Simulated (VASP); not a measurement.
Wanted: the native input for a VASP 6.6.1 run.

- Task: single point
- Functional: PBE
- Potentials or basis: VASP PAW PBE potentials, release 64 (Be, Te)
- Cutoff: 600 eV
- k mesh: 8 × 8 × 8
- Occupations: fermi-dirac, width 0.02 eV
- Spin: no spin polarisation
- Dipole correction: no
- Further INCAR settings: ALGO = Normal; EDIFF = 1e-06; NBANDS = 11

The structure of BeTe lies in POSCAR:

```
BeTe
1.0
    0.0289933921      2.8286236224      2.8286236224
    2.8286236224      0.0289933921      2.8286236224
    2.8576170145      2.8576170145      0.0000000000
Be Te
1 1
Direct
    0.0011250289      0.0011250289     -0.0011250289
    0.2488749711      0.2488749711      0.2511250289
```

This cell differs from its parent crystal: shear xy strain +2.0%.

These files were run (other wordings do the same):

INCAR

```
SYSTEM = BeTe
PREC = Accurate
ENCUT = 600
EDIFF = 1E-6
ISMEAR = -1
SIGMA = 0.02
LREAL = .False.
LASPH = .True.
NELM = 120
ALGO = Normal
ISIF = 2
LWAVE = .False.
LCHARG = .False.
GGA = PE
NBANDS = 11
GGA_COMPAT = .False.
```

KPOINTS

```
regular mesh
0
Gamma
  8 8 8
  0 0 0
```

Potentials or basis: VASP PAW PBE potentials, release 64 (Be, Te).

The run is started by

```sh
$ cat potpaw_PBE.64/Be/POTCAR potpaw_PBE.64/Te/POTCAR > POTCAR
$ mpirun -np 1 vasp_std > vasp.out
```

It gave:

| Property | Result |
| --- | --- |
| Pressure | 0.4 GPa |
| Largest force | 0.006 eV/Å |
| Band gap on the k mesh | 1.90 eV (least direct gap 3.43 eV) |

Caveat: the cell differs from its parent crystal (shear xy strain +2.0%); spin-orbit coupling is left out, which moves the levels of the heavy elements.

It took 65 s on 1 thread of Intel Xeon 8259CL, on a shared host, peak memory 0.22 GiB.
